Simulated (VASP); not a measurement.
A run of VASP 6.6.1 is set up as follows.

File INCAR:

```
SYSTEM = Br
PREC     = Accurate       ! precision mode
ENCUT    = 400            ! plane-wave cutoff, eV
EDIFF    = 1E-6           ! SCF threshold, eV
ISMEAR   = 0              ! smearing method
SIGMA    = 0.005          ! smearing width, eV
LREAL    = .False.        ! projectors in reciprocal space
LASPH    = .True.         ! aspherical terms in the spheres
NELM     = 120            ! most SCF steps
ALGO     = Normal         ! electronic algorithm
ISIF     = 2              ! what is computed and relaxed
LWAVE    = .False.        ! write WAVECAR
LCHARG   = .False.        ! write CHGCAR
GGA      = PS             ! functional
NBANDS   = 14             ! bands
GGA_COMPAT= .False.      
NELMDL   = -8
```

Contents of KPOINTS:

```
regular mesh
0
Gamma
  1 1 1
  0 0 0
```

File POSCAR:

```
Br
1.0
   12.4722938544      0.0000000000      0.0000000000
    0.0000000000     12.9722938544      0.0000000000
    0.0000000000      0.0000000000     13.4722938544
Br
2
Direct
    0.5119473900      0.4621396700      0.5738630600
    0.4976858400      0.5508134300      0.4261401900
```

Potentials or basis: VASP PAW PBE potentials, release 64 (Br).

Run with:

```sh
$ cat potpaw_PBE.64/Br/POTCAR > POTCAR
$ mpirun -np 1 vasp_gam > vasp.out
```

Predict the gap between the frontier levels.

2.18 eV.

Estimate the largest force.

0.286 eV/Å.

Forces on the atoms (eV/Å):
```
Br  -0.022  0.142 -0.248
Br   0.022 -0.142  0.248
```

Caveat: the PAW data sets were made with another functional, which shifts forces and pressure a little.

The PBEsol single point behind this (2 atoms in its input) took 2 min of wall time on one MPI rank of Intel Xeon (Emerald Rapids). The host was shared with other jobs, which can slow a run.
